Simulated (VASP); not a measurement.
MgTe:

```xyz
2
Lattice="0.0000 3.2320 3.2320 3.2320 0.0000 3.2320 3.2320 3.2320 0.0000" Properties=species:S:1:pos:R:3 pbc="T T T"
Te    1.6160    1.6160    1.6160
Mg    0.0000    0.0000    0.0000
```

Base run:

- Program: VASP 6.6.1
- Functional: r2SCAN
- Potentials or basis: VASP PAW PBE potentials, release 64 (Te, Mg)
- Cutoff: 660 eV
- k mesh: 8 × 8 × 8
- Occupations: gaussian, width 0.01 eV
- Spin: no spin polarisation

Its results: band gap on the k mesh 3.09 eV, direct; pressure -0.1 GPa.

After a change of settings the same cell gave: band gap on the k mesh 2.30 eV, direct; pressure -0.4 GPa. Which change was it?
A. functional from r2SCAN to PBE; cutoff from 660 eV to 600 eV; occupations from gaussian, width 0.01 eV to fermi-dirac, width 0.02 eV
B. functional from r2SCAN to PBEsol; cutoff from 660 eV to 600 eV
C. functional from r2SCAN to HSE06; cutoff from 660 eV to 520 eV; k mesh from 8 × 8 × 8 to 4 × 4 × 4
D. functional from r2SCAN to LDA; potentials or basis from VASP PAW PBE potentials, release 64 (Te, Mg) to VASP PAW LDA potentials, release 64 (Te, Mg); cutoff from 660 eV to 600 eV

B.

r2SCAN gives the wider gap, since meta-GGAs in the generalised Kohn-Sham scheme recover part of the derivative discontinuity.

Caveats: the PAW data sets were made with another functional, which shifts forces and pressure a little; spin-orbit coupling is left out, which moves the levels of the heavy elements.

Wall-clock times with 2 atoms in the input: PBE single point (2 runs), 5.8 to 12 s each; LDA single point, 9.5 s; PBEsol single point, 11 s; r2SCAN single point, 54 s; HSE06 single point (2 runs), 85 s to 8.5 min each. They ran on one MPI rank of Intel Xeon 6975P-C (Granite Rapids). Launch command: `mpirun -np 1 vasp_std > vasp.out`. This isn't a like-for-like benchmark. The hosts were shared, so the times are rough.
